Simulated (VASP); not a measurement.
Hf3Au, 4 atoms in the cell. It takes space group Pm-3m (No. 221, cubic). The conventional cell has a = 4.351 Å, b = 4.351 Å, c = 4.351 Å, α = 90.00°, β = 90.00°, γ = 90.00°. Within 4.0 Å of Hf (site symmetry 4/mmm) lie 8 Hf at 3.08 Å and 4 Au at 3.08 Å. Within 4.0 Å of Au (site symmetry m-3m) lie 12 Hf at 3.08 Å. 

| Item | Value |
| --- | --- |
| Program | VASP 6.6.1 |
| Task | relaxation of cell and atoms |
| Functional | BLYP |
| Dispersion | D3(BJ) |
| Potentials or basis | VASP PAW PBE potentials, release 64 (Hf_pv, Au) |
| Cutoff | 500 eV |
| k mesh | 6 × 6 × 6 |
| Occupations | fermi-dirac, width 0.1 eV |
| Spin | no spin polarisation |
| Dipole correction | no |
| Further INCAR settings | ALGO = Normal; EDIFF = 1e-07; IBRION = 2; EDIFFG = -0.01; NSW = 80; ISIF = 3 |

Potentials or basis: VASP PAW PBE potentials, release 64 (Hf_pv, Au).

The run is started by

```bash
$ cat potpaw_PBE.64/Hf_pv/POTCAR potpaw_PBE.64/Au/POTCAR > POTCAR
$ mpirun -np 1 vasp_std > vasp.out
```

Hardware: 1 thread of Intel Xeon 8481C (shared host).

Question: Estimate the wall time of this run.

Answer: Run time: 2.6 min on 1 thread of Intel Xeon 8481C, on a shared host, peak memory 0.22 GiB. Counts: scf iterations 45, k points 20, ion steps 4.
